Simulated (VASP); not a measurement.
Runs of VASP 6.6.1 on CdO. The structure is that of space group Fm-3m (No. 225), or close to it. The cells are those of the table. 

```csv
task,cell,cutoff (eV),gap on the mesh (eV),pressure (GPa)
electric field gradients,"a = 3.298 Å, angles 60.0°, 2 atoms",520,none,4.2
single point,"a = 3.321 Å, angles 60.0°, 2 atoms",600,none,0.8
electric field gradients,"a = 3.253 Å, angles 60.0°, 2 atoms",520,none,(b)
electric field gradients,"a = 3.321 Å, angles 60.0°, 2 atoms",520,none,1.0
single point,"a = 3.364 Å, angles 60.0°, 2 atoms",600,none,(a)
```

Alike in all rows: level PBEsol; potentials or basis VASP PAW PBE potentials, release 64 (Cd, O); no spin polarisation; k mesh 11 × 11 × 11; smearing fermi-dirac 0.02 eV.

Question: Estimate the missing entries.

Answer: (a) -4.6; (b) 11.8.

Caveats: semilocal functionals underestimate gaps, and a narrow one can read as zero; the PAW data sets were made with another functional, which shifts forces and pressure a little; the cell stands under pressure (at least some runs); the cell stands under tension (at least some runs).

A k mesh can miss the band edges, and the runs leave out spin-orbit coupling on Cd.

A gap of «none» marks levels without a gap at the run's occupations.

Time and hardware: 5 timed runs behind this (inputs of 2 atoms) took 11 to 18 s of wall time each (median 15 s), on one MPI rank of AMD EPYC 9R45 (Zen 5). Launch command: `mpirun -np 1 vasp_std > vasp.out`. The hosts were shared with other jobs.
